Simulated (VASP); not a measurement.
Here is a VASP 6.6.1 calculation.

The input INCAR:

```
SYSTEM = Al4N
  PREC = Accurate
  ENCUT = 520
  EDIFF = 1E-6
  ISMEAR = 0
  SIGMA = 0.1
  LREAL = .False.
  LASPH = .True.
  NELM = 120
  ALGO = Normal
  ISIF = 2
  LWAVE = .False.
  LCHARG = .True.
  LDIPOL = .True.
  IDIPOL = 3
  DIPOL = 0.5 0.5 0.349
  GGA = PE
  LELF = .True.
  LVHAR = .True.
  LVACPOTAV = .True.
  NBANDS = 16
  GGA_COMPAT = .False.
  NELMDL = -8
```

The input KPOINTS:

```
Automatic mesh
0
Gamma
  9 7 1
  0 0 0
```

Contents of POSCAR:

```
Al4N
1.0
    2.8567582918      0.0000000000      0.0000000000
    0.0000000000      4.0400663207      0.0000000000
    0.0000000000      0.0000000000     19.7432786975
Al N
4 1
Direct
    0.5000000000      0.5000000000      0.2026005944
    0.0000000000      0.0000000000      0.2749482105
    0.5000000000      0.5000000000      0.3495466415
    0.0000000000      0.0000000000      0.4175232910
    0.1666666667      0.1000000000      0.5018259761
```

Potentials or basis: VASP PAW PBE potentials, release 64 (Al, N).

The run is started by

```console
$ cat potpaw_PBE.64/Al/POTCAR potpaw_PBE.64/N/POTCAR > POTCAR
$ mpirun -np 1 vasp_std > vasp.out
```

Question: What does it give for the largest force?

Answer: 0.910 eV/Å.

Question: Predict the band gap on the k mesh.

Answer: Zero (an odd number of electrons rules out a gap without spin polarisation).

Forces on the atoms (eV/Å):
```
Al   0.015  0.052  0.309
Al  -0.005  0.022 -0.228
Al  -0.060  0.024 -0.102
Al  -0.836 -0.306 -0.010
N    0.886  0.207  0.032
```

Time and hardware: the PBE single point behind this (5 atoms in its input) took 3 min of wall time on one MPI rank of Intel Xeon 8481C. The host was shared with other jobs, which can slow a run.
